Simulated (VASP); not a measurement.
Sn:

```
CELL_PARAMETERS angstrom
3.06000 0.00000 0.00000
0.00000 3.06000 0.00000
0.00000 0.00000 3.06000
ATOMIC_POSITIONS crystal
Sn 0.00000 0.00000 0.00000
```

This isn't the form of Sn at room conditions, which is tetragonal (white tin).

* Program: VASP 6.6.1
* Task: relaxation of cell and atoms
* Functional: LDA
* Potentials or basis: VASP PAW LDA potentials, release 64 (Sn_d)
* Cutoff: 500 eV
* k mesh: 15 × 15 × 15
* Occupations: methfessel-paxton, width 0.05 eV
* Spin: no spin polarisation

At the start: pressure -2.8 GPa; volume 28.65 Å³/atom.

**Question.** Where does the relaxation end?

**Answer.** Over 3 steps the energy falls by 14.2 meV/atom and the volume is 27.10 Å³/atom (-5.4 %); space group Pm-3m (No. 221, to 0.1 Å) before and after.

Step by step:
| step | energy change (eV) | largest force (eV/Å) | pressure (GPa) | volume (Å³) |
| --- | --- | --- | --- | --- |
| 1 | 0.0000 | 0.0000 | -2.78 | 28.65 |
| 2 | -0.0128 | 0.0000 | 1.03 | 26.64 |
| 3 | -0.0142 | 0.0000 | 0.00 | 27.10 |

Final structure:
```xyz
1
Lattice="3.0037 0.0000 0.0000 0.0000 3.0037 0.0000 0.0000 0.0000 3.0037" Properties=species:S:1:pos:R:3 pbc="T T T"
Sn    0.0000    0.0000    0.0000
```

The LDA cell relaxation behind this took 59 s on one MPI rank of Intel Xeon 8481C. The command was `mpirun -np 1 vasp_std > vasp.out`. The host was shared, so the time is rough.
